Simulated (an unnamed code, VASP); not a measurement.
## Two plane-wave programs on TiO2

File INCAR:

```
ALGO = Normal
EDIFF = 1E-7
ENCUT = 520
GGA = PE
ISIF = 2
ISMEAR = -1
LASPH = True
LCHARG = True
LELF = True
LREAL = False
LVHAR = True
LWAVE = False
NBANDS = 33
NELM = 100
PREC = Accurate
SIGMA = 0.02
```

File KPOINTS:

```
k-points
0
Gamma
  10 10 10
```

The input POSCAR:

```
TiO2
1.0
   -1.9077877987      1.9077877987      4.7253096290
    1.9077877987     -1.9077877987      4.7253096290
    1.9077877987      1.9077877987     -4.7253096290
Ti O
2 4
Direct
    0.7500000000      0.2500000000      0.5000000000
    0.0000000000      0.0000000000      0.0000000000
    0.5410001623      0.0410001623      0.5000000000
    0.7910001623      0.7910001623      0.0000000000
    0.2089998377      0.2089998377      0.0000000000
    0.9589998377      0.4589998377      0.5000000000
```

Input for the unnamed code:

```yaml
crystal:
  lattice:
    - [-1.9077877987, 1.9077877987, 4.725309629]
    - [1.9077877987, -1.9077877987, 4.725309629]
    - [1.9077877987, 1.9077877987, -4.725309629]
  atoms:
    - { symbol: Ti, position: [0.75, 0.25, 0.5] }
    - { symbol: Ti, position: [0.0, 0.0, 0.0] }
    - { symbol: O, position: [0.5410001623, 0.0410001623, 0.5] }
    - { symbol: O, position: [0.7910001623, 0.7910001623, 0.0] }
    - { symbol: O, position: [0.2089998377, 0.2089998377, 0.0] }
    - { symbol: O, position: [0.9589998377, 0.4589998377, 0.5] }
kpoints:
  mp_grid: { grid: [10, 10, 10] }
  band_path:
    path:
      - [0.0, 0.0, 0.0]
      - [0.0, 0.0, 0.5]
      - [0.25, 0.25, 0.25]
      - [0.0, 0.5, 0.0]
      - [0.5, 0.5, -0.5]
      - [0.2888485976, 0.7111514024, -0.2888485976]
      - [-0.2888485976, 0.2888485976, 0.2888485976]
      - [-0.0776971953, 0.0776971953, 0.5]
      - [0.5, 0.5, -0.0776971953]
      - [0.3, 0.3, -0.3]
      - [0.0, 0.0, 0.442708]
    npoints: 1
hamiltonian:
  xc: pbe
scf:
  occupations: { method: fermi_dirac, width: 0.02 }
  n_extra_bands: 5
output:
  forces: true
  stress: true
  eigenvalues: true
```

Change from the starting cell: epitaxial_xy strain +1.0%.

Alike in both runs: task single point; functional PBE; k mesh 10 × 10 × 10; occupations fermi-dirac, width 0.02 eV; no spin polarisation.

|  | VASP | unnamed code |
| --- | --- | --- |
| version | VASP 6.6.1 | unnamed code |
| potentials or method | VASP PAW PBE potentials, release 64 (Ti_sv, O) | plane waves, PAW |
| plane-wave cutoff (eV) | 520 | 420 |
| valence electrons in the cell | 48 | 48 |

```csv
,VASP,unnamed code,unnamed code less VASP
gap on the k mesh at the Fermi level (eV),2.05,2.08,+0.024
pressure (GPa),3.4,2.7,-0.70
"traceless stress, the component that is largest in VASP (GPa)",2.33,2.23,-0.098
rms of the force components (eV/Å),0.060,0.047,-0.0123
```

Atom by atom the forces differ by 0.012 eV/Å (rms over components). The functional is the same, so the differences come from potentials, cutoffs and numerics.

How long it took:

|  | unnamed code | VASP |
| --- | --- | --- |
| wall time | 4.6 s | not given |
| run on | 2 threads | 1 core |
| processor | AMD EPYC 7R13 (Zen 3) | Intel Xeon 8259CL |
| launch command | `dft run input.yaml --threads 2 --pin off --max-ram 20275MiB --backend cpu --events-out ev --progress --plain --runs-dir out` | `mpirun -np 1 vasp_std > vasp.out` |

Each time is that of a single run on a host shared with other jobs, which can slow it. A run may also have computed things that aren't shown. The unnamed code was a development build. These times show the scale of the cost.
